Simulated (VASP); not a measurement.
Runs of VASP 6.6.1 on YN. It takes space group F-43m (No. 216, cubic). Conventional cell: a = 5.267 Å, b = 5.267 Å, c = 5.267 Å, α = 90.00°, β = 90.00°, γ = 90.00°. Y (site symmetry -43m) has 4 N at 2.28 Å within 3.0 Å. Within 3.0 Å of N (site symmetry -43m) lie 4 Y at 2.28 Å. 

```csv
level,potentials or basis,k mesh,cutoff (eV),gap on the mesh (eV),pressure (GPa)
PBE,"VASP PAW PBE potentials, release 64 (Y_sv, N)",8 × 8 × 8,600,2.06,0.5
PBE,"VASP PAW PBE potentials, release 64 (Y_sv, N)",4 × 4 × 4,600,2.06,(a)
LDA,"VASP PAW LDA potentials, release 64 (Y_sv, N)",4 × 4 × 4,600,1.98,-5.6
r2SCAN,"VASP PAW PBE potentials, release 64 (Y_sv, N)",4 × 4 × 4,660,2.52,(b)
```

Alike in all rows: task single point; no spin polarisation; cell as given; smearing gaussian 0.01 eV.

Fill in the values left out.

(a) 0.3; (b) -0.2.

Caveats: some runs use coarse meshes; the PAW data sets were made with another functional, which shifts forces and pressure a little (some runs).

A k mesh can miss the band edges, and the runs leave out spin-orbit coupling on Y.

Wall times with 2 atoms in the input: LDA single point, 4.2 s; PBE single point (2 runs), 5.6 to 12 s each; r2SCAN single point, 28 s. They ran on one MPI rank of AMD EPYC 9R45 (Zen 5). Launch command: `mpirun -np 1 vasp_std > vasp.out`. Each time covers all that its run computed. The hosts were shared with other jobs, which can slow a run.
